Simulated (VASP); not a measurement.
# Al2O3 (P1) in VASP: further runs

The runs below take Al2O3 through single point, with r2SCAN.

Program: VASP 6.6.1. These are calculated values, not measurements. Logs are shortened: lines on timing, memory, paths and dates and some standing lists are left out, and cuts for length are marked.

## Step 1: The cell of the first run

The typed cell holds 10 atoms: a = 5.769 Å, b = 2.884 Å, c = 9.337 Å, α = 90.00°, β = 90.00°, γ = 120.00°.

## Step 2: Single point, r2SCAN

Contents of POSCAR:

```
Al2O3
1.0
    5.7686499000      0.0000000000      0.0000000000
   -1.4421624700      2.4978986800      0.0000000000
    0.0000000000      0.0000000000      9.3367544600
Al O
4 6
Direct
    0.0110594063      0.0131530555      0.1487843561
    0.0067788862     -0.0298606988      0.8626118460
    0.4934053443      0.0325453553      0.1433154321
    0.5024328412     -0.0002113777      0.8453749141
    0.1621163953      0.6876407813      0.2144210827
    0.3174684726      0.2885413271      0.0056353629
    0.1688687041      0.6406160557      0.7914651747
    0.6774441399      0.7001805213      0.2061014894
    0.8188826130      0.3364580024     -0.0021143321
    0.6654883101      0.6535429211      0.7843453559
```

Contents of INCAR.step1:

```
  PREC = Accurate
  ENCUT = 580
  ISMEAR = 1
  SIGMA = 0.05
  LREAL = F
  LASPH = T
  NELM = 120
  NBANDS = 35
  GGA = PE
  ALGO = Normal
  EDIFF = 1E-5
  LWAVE = T
  LCHARG = F
  GGA_COMPAT = F
```

Contents of INCAR.step2:

```
  PREC = Accurate
  ENCUT = 580
  EDIFF = 1E-6
  ISMEAR = 1
  SIGMA = 0.05
  LREAL = F
  LASPH = T
  NELM = 120
  ALGO = Normal
  ISIF = 2
  LWAVE = F
  LCHARG = F
  METAGGA = R2SCAN
  LMIXTAU = T
  NBANDS = 35
  ISTART = 1
  GGA_COMPAT = F
```

Contents of KPOINTS:

```
Automatic mesh
0
Gamma
  2 2 1
```

Potentials or basis: VASP PAW PBE potentials, release 64 (Al, O).

Run with:

```console
cat potpaw_PBE.64/Al/POTCAR potpaw_PBE.64/O/POTCAR > POTCAR
cp INCAR.step1 INCAR
mpirun -np 1 vasp_std > vasp.out
cp INCAR.step2 INCAR
mpirun -np 1 vasp_std > vasp.out
```

OUTCAR:

```text
PREC = Accurate
   ENCUT = 580
   EDIFF = 1E-6
   ISMEAR = 1
   LREAL = F
   LASPH = T
   NELM = 120
   ISIF = 2
   METAGGA = R2SCAN
   ISTART = 1

 ion  position               nearest neighbor table
   1  0.011  0.013  0.149-   5 1.68   8 1.75   5 1.80   6 2.03   9 2.20   9 2.26   2 2.67   3 2.76
                             3 2.87   3 2.91   3 3.01
   2  0.007  0.970  0.863-   7 1.76   7 1.80  10 1.86   9 2.03   6 2.05   9 2.24   1 2.67   4 2.82
                             4 2.86   4 2.92   4 2.96
   3  0.493  0.033  0.143-   8 1.77   5 1.78   8 1.85   6 1.99   9 2.12   6 2.26   1 2.76   4 2.78
                             1 2.87   1 2.91   1 3.01
   4  0.502  1.000  0.845-  10 1.73   7 1.74  10 1.77   9 2.13   6 2.23   6 2.32   3 2.78   2 2.82
                             2 2.86   2 2.92   2 2.96
   5  0.162  0.688  0.214-   1 1.68   3 1.78   1 1.80
   6  0.317  0.289  0.006-   3 1.99   1 2.03   2 2.05   4 2.23   3 2.26   4 2.32
   7  0.169  0.641  0.791-   4 1.74   2 1.76   2 1.80
   8  0.677  0.700  0.206-   1 1.75   3 1.77   3 1.85
   9  0.819  0.336  0.998-   2 2.03   3 2.12   4 2.13   1 2.20   2 2.24   1 2.26
  10  0.665  0.654  0.784-   4 1.73   4 1.77   2 1.86

  Warning from LATTYP: Monoclinic adjustment (A1->A3, A2->A1, A3->A2)!
  LATTYP: Found a simple orthorhombic cell.
 ALAT       =     2.8843249480
 B/A-ratio  =     1.7320508104
 C/A-ratio  =     3.2370674693

  Lattice vectors:

 A1 = (   1.4421624700,  -2.4978986800,   0.0000000000)
 A2 = (   4.3264874300,   2.4978986800,   0.0000000000)
 A3 = (   0.0000000000,   0.0000000000,   9.3367544600)

Analysis of symmetry for initial positions (statically):
=====================================================================
 Subroutine PRICEL returns:
 Original cell was already a primitive cell.

 Routine SETGRP: Setting up the symmetry group for a
 simple orthorhombic supercell.

 Subroutine GETGRP returns: Found  1 space group operations
 (whereof  1 operations were pure point group operations)
 out of a pool of  8 trial point group operations.

The static configuration has the point symmetry C_1 .

Analysis of symmetry for dynamics (positions and initial velocities):
=====================================================================
 Subroutine PRICEL returns:
 Original cell was already a primitive cell.

 Routine SETGRP: Setting up the symmetry group for a
 simple orthorhombic supercell.

 Subroutine GETGRP returns: Found  1 space group operations
 (whereof  1 operations were pure point group operations)
 out of a pool of  8 trial point group operations.

The dynamic configuration has the point symmetry C_1 .

 Subroutine INISYM returns: Found  1 space group operations
 (whereof  1 operations are pure point group operations),
 and found     1 'primitive' translations

----------------------------------------------------------------------------------------

                                     Primitive cell

  volume of cell :     134.5380

  direct lattice vectors                    reciprocal lattice vectors
     5.768649900  0.000000000  0.000000000     0.173350787  0.100084123  0.000000000
    -1.442162470  2.497898680  0.000000000     0.000000000  0.400336494  0.000000000
     0.000000000  0.000000000  9.336754460     0.000000000  0.000000000  0.107103598

  length of vectors
     5.768649900  2.884324948  9.336754460     0.200168247  0.400336494  0.107103598

  position of ions in fractional coordinates (direct lattice)
     0.011059406  0.013153055  0.148784356
     0.006778886  0.970139301  0.862611846
     0.493405344  0.032545355  0.143315432
     0.502432841  0.999788622  0.845374914
     0.162116395  0.687640781  0.214421083
     0.317468473  0.288541327  0.005635363
     0.168868704  0.640616056  0.791465175
     0.677444140  0.700180521  0.206101489
     0.818882613  0.336458002  0.997885668
     0.665488310  0.653542921  0.784345356

  ion indices of the primitive-cell ions
   primitive index   ion index
                 1           1
                 2           2
                 3           3
                 4           4
                 5           5
                 6           6
                 7           7
                 8           8
                 9           9
                10          10

----------------------------------------------------------------------------------------

 KPOINTS: Automatic mesh

Automatic generation of k-mesh.
 Grid dimensions read from file:
 generate k-points for:    2    2    1

 Generating k-lattice:

  Cartesian coordinates                     Fractional coordinates (reciprocal lattice)
     0.086675393  0.050042062  0.000000000     0.500000000  0.000000000  0.000000000
     0.000000000  0.200168247  0.000000000     0.000000000  0.500000000  0.000000000
     0.000000000  0.000000000  0.107103598     0.000000000  0.000000000  1.000000000

  Length of vectors
     0.100084123  0.200168247  0.107103598

  Shift w.r.t. Gamma in fractional coordinates (k-lattice)
     0.000000000  0.000000000  0.000000000

 Subroutine IBZKPT returns following result:
 ===========================================

 Found      4 irreducible k-points:

 Following reciprocal coordinates:
            Coordinates               Weight
  0.000000  0.000000  0.000000      1.000000
  0.500000  0.000000  0.000000      1.000000
  0.000000  0.500000  0.000000      1.000000
  0.500000  0.500000  0.000000      1.000000
   k-points           NKPTS =      4   k-points in BZ     NKDIM =      4   number of bands    NBANDS=     35
   number of dos      NEDOS =    301   number of ions     NIONS =     10
   total plane-waves  NPLWV =  92160
   dimension x,y,z NGX =    48 NGY =   24 NGZ =   80
   dimension x,y,z NGXF=    96 NGYF=   48 NGZF=  160
   ions per type =               4   6
   NGX,Y,Z   is equivalent  to a cutoff of  13.83, 13.83, 14.24 a.u.
   NGXF,Y,Z  is equivalent  to a cutoff of  27.67, 27.67, 28.49 a.u.
 SYSTEM =  unknown system
   PREC   = accura    normal or accurate (medium, high low for compatibility)
   ISTART =      1    job   : 0-new  1-cont  2-samecut
   ICHARG =      0    charge: 1-file 2-atom 10-const
   ISPIN  =      1    spin polarized calculation?
   LNONCOLLINEAR =      F non collinear calculations
   LSORBIT =      F    spin-orbit coupling
   LASPH  =      T    aspherical Exc in radial PAW
   ENCUT  =  580.0 eV  42.63 Ry    6.53 a.u.  11.33  5.66 18.33*2*pi/ulx,y,z
   NELM   =    120;   NELMIN=  2; NELMDL=  0     # of ELM steps
   EDIFF  = 0.1E-05   stopping-criterion for ELM
   LREAL  =      F    real-space projection
   EDIFFG = 0.1E-04   stopping-criterion for IOM
   NSW    =      0    number of steps for IOM
   IBRION =     -1    ionic relax: 0-MD 1-quasi-New 2-CG
   NFREE  =      0    steps in history (QN), initial steepest desc. (CG)
   ISIF   =      2    stress and relaxation
   ISYM   =      2    0-nonsym 1-usesym 2-fastsym
   POTIM  = 0.5000    time-step for ionic-motion
   TEBEG  =    0.0;   TEEND  =   0.0 temperature during run
   PSTRESS=    0.0 pullay stress
   NELECT =      48.0000    total number of electrons
   NUPDOWN=      -1.0000    fix difference up-down
   EMIN   =  10.00;   EMAX   =-10.00  energy-range for DOS
   EFERMI =   0.00;   METHOD = LEGACY
   ISMEAR =     1;   SIGMA  =   0.05  broadening in eV -4-tet -1-fermi 0-gaus
   EFERMI_NEDOS =   21; number of points for ismear=-14 and -15
   IALGO  =     38    algorithm
   IMIX   =      4    mixing-type and parameters
     AMIX     =   0.40;   BMIX     =  1.00
     AMIX_MAG =   1.60;   BMIX_MAG =  1.00
  volume/ion in A,a.u.               =      13.45        90.79
  Fermi-wavevector in a.u.,A,eV,Ry     =   1.161111  2.194181 18.343074  1.348178
  Thomas-Fermi vector in A             =   2.297686
   LORBIT       =      0    0 simple, 1 ext, 2 COOP (PROOUT), +10 PAW based schemes
   METAGGA = R2SCAN    functional components
   LHFCALC =     F    Hartree Fock is set to
   AEXX    =    0.0000 exact exchange contribution
   IVDW    =     0    specifies the selected vdW correction
   LEPSILON=     F    determine dielectric tensor
   LRPA    =     F    only Hartree local field effects (RPA)
 non-spin polarized calculation
 Methfessel and Paxton  Order N= 1 SIGMA  =   0.05
  energy-cutoff  :      580.00
  volume of cell :      134.54
 maximum number of plane-waves:      4304
 NGX is ok and might be reduce to    48
   NGX = 23   NGY = 11   NGZ = 37

 number of electron      48.0000003 magnetization

 Free energy of the ion-electron system (eV)
  ---------------------------------------------------
  ext. energy  EPLUGINS =         0.00000000
  ---------------------------------------------------
  free energy    TOTEN  =       -92.54941461 eV

  energy without entropy =      -92.55013948  energy(sigma->0) =      -92.54965624

 E-fermi :   0.8833     XC(G=0):  -8.6386

 val. band max:        0.8411969246   @ k =   0.5000   0.0000   0.0000
 cond. band min:       6.3849717189   @ k =   0.0000   0.0000   0.0000
 fundamental gap:      5.5437747943
 Fermi energy:         0.8832906228

 k-point     1 :       0.0000    0.0000    0.0000
  band No.  band energies     occupation
      1     -19.3489      2.00000
      2     -18.2779      2.00000
      3     -17.5357      2.00000
      4     -17.1593      2.00000
      5     -16.9718      2.00000
      6     -16.4876      2.00000
[... 27 lines left out ...]
     34      14.2397      0.00000
     35      14.4792      0.00000

 k-point     2 :       0.5000    0.0000    0.0000
  band No.  band energies     occupation
      1     -18.8423      2.00000
      2     -18.3903      2.00000
      3     -17.9406      2.00000
      4     -17.5361      2.00000
      5     -16.8449      2.00000
      6     -16.4141      2.00000
[... 27 lines left out ...]
     34      13.5746      0.00000
     35      14.4516      0.00000

 k-point     3 :       0.0000    0.5000    0.0000
  band No.  band energies     occupation
      1     -17.6619      2.00000
      2     -17.4614      2.00000
      3     -17.3472      2.00000
      4     -17.0444      2.00000
      5     -16.7516      2.00000
      6     -16.6926      2.00000
[... 27 lines left out ...]
     34      13.2463      0.00000
     35      14.5516      0.00000

 k-point     4 :       0.5000    0.5000    0.0000
  band No.  band energies     occupation
      1     -17.7767      2.00000
      2     -17.4876      2.00000
      3     -17.3721      2.00000
      4     -17.0418      2.00000
      5     -16.6777      2.00000
      6     -16.6156      2.00000
[... 27 lines left out ...]
     34      13.0178      0.00000
     35      13.9527      0.00000

------------------------ aborting loop because EDIFF is reached ----------------------------------------

  FORCE on cell =-STRESS in cart. coord.  units (eV):
  Direction    XX          YY          ZZ          XY          YZ          ZX
  --------------------------------------------------------------------------------------
  -------------------------------------------------------------------------------------
  Total       -1.6032056      3.5238803      4.2521948     -4.4710803     -1.7386809      0.1887987
  in kB      -19.0921508     41.9649573     50.6382631    -53.2449119    -20.7054911      2.2483541
  external PRESSURE =      24.5036899 kB  Pullay stress =       0.0000000 kB

 VOLUME and BASIS-vectors are now :
 -----------------------------------------------------------------------------
  energy-cutoff  :      580.00
  volume of cell :      134.54
      direct lattice vectors                 reciprocal lattice vectors
     5.768649900  0.000000000  0.000000000     0.173350787  0.100084123  0.000000000
    -1.442162470  2.497898680  0.000000000     0.000000000  0.400336494  0.000000000
     0.000000000  0.000000000  9.336754460     0.000000000  0.000000000  0.107103598

 POSITION                                       TOTAL-FORCE (eV/Angst)
 -----------------------------------------------------------------------------------
      0.04483      0.03285      1.38916        -1.831318      0.905618     -0.486088
     -1.35999      2.42331      8.05400        -1.115055     -0.189042     -0.160385
      2.79935      0.08130      1.33810         1.607681      0.187443     -0.069430
      1.45650      2.49737      7.89306         1.133390     -0.113709      0.449089
     -0.05650      1.71766      2.00200         1.829250     -1.330949      1.147269
      1.41524      0.72075      0.05262        -0.379950      0.284152     -0.192862
      0.05027      1.60019      7.38972        -0.166340     -0.505290     -0.611674
      2.89816      1.74898      1.92432        -1.542512     -0.135089      0.806181
      4.23862      0.84044      9.31701         0.363024      0.036068     -0.554049
      2.89645      1.63248      7.32324         0.101830      0.860798     -0.328051
 -----------------------------------------------------------------------------------
    total drift:                               -0.000536     -0.000411      0.001394

  FREE ENERGIE OF THE ION-ELECTRON SYSTEM (eV)
  ---------------------------------------------------
  free  energy   TOTEN  =       -92.5494146119 eV

  energy  without entropy=      -92.5501394827  energy(sigma->0) =      -92.54965624
```

It took 1.9 min on 1 thread of Intel Xeon Platinum 8488C (Sapphire Rapids), shared host; peak memory 0.3 GiB.

Results:

| Quantity | Value |
| --- | --- |
| Free energy | -92.5494 eV |
| Pressure | 2.5 GPa |
| Largest force | 2.536 eV/Å |
| Band gap on the k mesh | 5.54 eV (least direct gap 5.85 eV) |

Forces on the atoms (eV/Å):
```
Al  -1.831  0.906 -0.486
Al  -1.115 -0.189 -0.160
Al   1.608  0.187 -0.069
Al   1.133 -0.114  0.449
O    1.829 -1.331  1.147
O   -0.380  0.284 -0.193
O   -0.166 -0.505 -0.612
O   -1.543 -0.135  0.806
O    0.363  0.036 -0.554
O    0.102  0.861 -0.328
```

Levels at points of the mesh, in eV from the valence-band top:
```csv
k point,band 20,band 21,band 22,band 23,band 24,band 25,band 26,band 27,band 28,band 29
"(0.00, 0.00, 0.00)",-1.05,-0.92,-0.80,-0.49,-0.30,5.54,7.81,8.44,8.92,9.57
"(0.50, 0.00, 0.00)",-1.23,-0.96,-0.64,-0.38,0.00,7.89,8.06,8.85,9.03,9.81
"(0.00, 0.50, 0.00)",-1.32,-1.08,-1.07,-0.82,-0.48,8.33,8.56,9.57,9.85,10.08
"(0.50, 0.50, 0.00)",-2.02,-0.97,-0.72,-0.50,-0.14,9.45,10.03,10.93,11.02,11.19
```

Caveat: the k points lie up to 1.09 Å⁻¹ apart; the PAW data sets were made with another functional, which shifts forces and pressure a little; an odd mesh through Γ misses points on the zone boundary, where band edges can lie.

## Step 3: Single point, r2SCAN

Contents of POSCAR:

```
Al2O3
1.0
    5.7686499000      0.0000000000      0.0000000000
   -1.4421624700      2.4978986800      0.0000000000
    0.0000000000      0.0000000000      9.3367544600
Al O
4 6
Direct
    0.0069934566      0.0268837966      0.1493120555
    0.0037631281     -0.0436711068      0.8648735526
    0.5035455732      0.0496012913      0.1394197529
    0.5099825849     -0.0037963910      0.8466801857
    0.1706087025      0.6716669549      0.2199842578
    0.3093873982      0.2840675667      0.0069931153
    0.1663491136      0.6199438802      0.7854771196
    0.6645336538      0.7127983270      0.2085085356
    0.8093342932      0.3284284533     -0.0050498276
    0.6721652689      0.6674914452      0.7836051629
```

Contents of INCAR.step1:

```
PREC = Accurate ; ENCUT = 580
ISMEAR = 1 ; SIGMA = 0.05
LREAL = F ; LASPH = T
NELM = 120 ; NBANDS = 35
GGA = PE ; ALGO = Normal
EDIFF = 1E-5 ; LWAVE = T
LCHARG = F ; GGA_COMPAT = F
```

Contents of INCAR.step2:

```
PREC = Accurate ; ENCUT = 580
EDIFF = 1E-6 ; ISMEAR = 1
SIGMA = 0.05 ; LREAL = F
LASPH = T ; NELM = 120
ALGO = Normal ; ISIF = 2
LWAVE = F ; LCHARG = F
METAGGA = R2SCAN ; LMIXTAU = T
NBANDS = 35 ; ISTART = 1
GGA_COMPAT = F
```

Contents of KPOINTS:

```
regular mesh
0
Gamma
  2 2 1
```

Potentials or basis: VASP PAW PBE potentials, release 64 (Al, O).

Run with:

```console
cat potpaw_PBE.64/Al/POTCAR potpaw_PBE.64/O/POTCAR > POTCAR
cp INCAR.step1 INCAR
mpirun -np 1 vasp_std > vasp.out
cp INCAR.step2 INCAR
mpirun -np 1 vasp_std > vasp.out
```

It took 2.2 min on 1 thread of Intel Xeon Platinum 8488C (Sapphire Rapids), shared host; peak memory 0.3 GiB.

The run converged. Its results:

```
Free energy            : -92.6666 eV
Pressure               : 0.1 GPa
Largest force          : 1.539 eV/Å
Band gap on the k mesh : 5.51 eV (least direct gap 5.71 eV)
```

Forces in eV/Å, atoms in the order of the input:
```
Al   0.462 -0.586  1.204
Al   0.200  0.186 -1.515
Al  -0.516 -0.180  0.767
Al  -0.673  0.022 -0.714
O   -0.750  0.737 -0.383
O   -0.115 -0.015 -0.524
O    0.055  0.391  0.816
O    0.727 -0.197  0.196
O    0.352  0.207  0.205
O    0.258 -0.564 -0.053
```

Stress tensor (GPa, compression positive):
```
-6.43 -6.76 -0.12
-6.76  2.65  0.19
-0.12  0.19  4.05
```

Levels at points of the mesh, in eV from the valence-band top:
| k point | band 20 | band 21 | band 22 | band 23 | band 24 | band 25 | band 26 | band 27 | band 28 | band 29 |
| --- | --- | --- | --- | --- | --- | --- | --- | --- | --- | --- |
| (0.00, 0.00, 0.00) | -1.00 | -0.76 | -0.55 | -0.48 | -0.20 | 5.51 | 8.12 | 8.67 | 8.93 | 9.98 |
| (0.50, 0.00, 0.00) | -1.08 | -0.89 | -0.69 | -0.09 | 0.00 | 7.92 | 8.00 | 9.33 | 9.41 | 10.34 |
| (0.00, 0.50, 0.00) | -1.32 | -1.00 | -0.88 | -0.46 | -0.29 | 8.10 | 8.18 | 9.83 | 9.88 | 10.33 |
| (0.50, 0.50, 0.00) | -1.84 | -0.83 | -0.65 | -0.18 | -0.06 | 9.23 | 9.80 | 11.08 | 11.25 | 11.65 |

Caveat: the k points lie up to 1.09 Å⁻¹ apart; the PAW data sets were made with another functional, which shifts forces and pressure a little; an odd mesh through Γ misses points on the zone boundary, where band edges can lie.
